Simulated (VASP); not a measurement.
A run of VASP 6.6.1 is set up as follows.

Contents of INCAR:

```
SYSTEM = La
PREC = Accurate
ENCUT = 500
EDIFF = 1E-6
ISMEAR = 0
SIGMA = 0.05
LREAL = .FALSE.
LASPH = .TRUE.
NELM = 200
ALGO = Normal
ISIF = 2
LWAVE = .FALSE.
LCHARG = .FALSE.
GGA = PE
NBANDS = 12
GGA_COMPAT = .FALSE.
LMAXMIX = 6
```

KPOINTS

```
regular mesh
0
G
  14 14 14
  0 0 0
```

POSCAR

```
La
1.0
    0.0000000000      2.6465000671      2.6465000671
    2.6465000671      0.0000000000      2.6465000671
    2.6465000671      2.6465000671      0.0000000000
La
1
Direct
    0.0000000000      0.0000000000      0.0000000000
```

Potentials or basis: VASP PAW PBE potentials, release 64 (La).

Launch:

```console
$ cat potpaw_PBE.64/La/POTCAR > POTCAR
$ mpirun -np 1 vasp_std > vasp.out
```

**Question.** What does it give for the pressure?

**Answer.** 0.1 GPa.

**Question.** Predict the band gap on the k mesh.

**Answer.** Zero (an odd number of electrons rules out a gap without spin polarisation).

Caveat: spin-orbit coupling is left out, which moves the levels of the heavy elements.

The PBE single point behind this needed 48 s of wall time on one MPI rank of AMD EPYC 7R13 (Zen 3). The host was shared, so the time is rough.
